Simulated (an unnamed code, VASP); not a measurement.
## One calculation of Hf4N2O, two programs

```
CELL_PARAMETERS angstrom
3.18184 0.00005 0.00000
-1.59088 2.75537 -0.00003
0.00051 -0.00027 10.77961
ATOMIC_POSITIONS crystal
Hf 0.66666 0.33339 0.86312
Hf 0.66675 0.33334 0.38050
Hf 0.33336 0.66661 0.13688
Hf 0.33324 0.66666 0.61950
N 0.99995 0.00002 0.74299
N 0.00005 0.99998 0.25701
O 0.99999 0.00000 0.00000
```

Change from the starting cell: cell x1, atoms moved at random (sigma 0.05 Å) and cell strained at random (1.5 %), then relaxed without symmetry.

Alike in both runs: functional PBE; k mesh 6 × 6 × 2; occupations gaussian, width 0.2 eV; no spin polarisation.

The unnamed code relaxed the structure, and its values are those at the end. VASP's run is a single point on that final structure, the one shown.

```csv
,VASP,unnamed code
version,VASP 6.6.1,unnamed code
potentials or method,"VASP PAW PBE potentials, release 64 (Hf_pv, N, O)","scalar-relativistic, plane waves, PAW"
plane-wave cutoff (eV),520,420
valence electrons in the cell,56,120
```

```tsv
	VASP	unnamed code	unnamed code less VASP
gap on the k mesh at the Fermi level (eV)	none	none	-
pressure (GPa)	-1.8	0.0	+1.77
rms of the force components (eV/Å)	0.030	0.001	-0.0291
```

A gap of «none» marks a metal or a gap that the smearing closes. With one functional, cell and mesh, what is left measures potentials, basis and numerics. VASP's potentials hold 56 valence electrons a cell and the unnamed code's 120, so a difference there can come from the potentials and not from the codes.

The k mesh is coarse, so the values compare programs but aren't converged. Spin-orbit coupling is off throughout.

How long it took:

|  | unnamed code | VASP |
| --- | --- | --- |
| wall time | 293 s | not given |
| run on | 1 thread | 1 core |
| processor | Arm Neoverse V1 | Intel Xeon 6975P-C (Granite Rapids) |
| launch command | `dft run input.yaml --threads 1 --pin off --max-ram 2560MiB --backend cpu --events-out ev --progress --plain --runs-dir out` | `mpirun -np 1 vasp_std > vasp.out` |

Each time is that of a single run on a shared host, so it is rough. The unnamed code's time covers its whole relaxation, of 8 steps. The unnamed code was a development build.
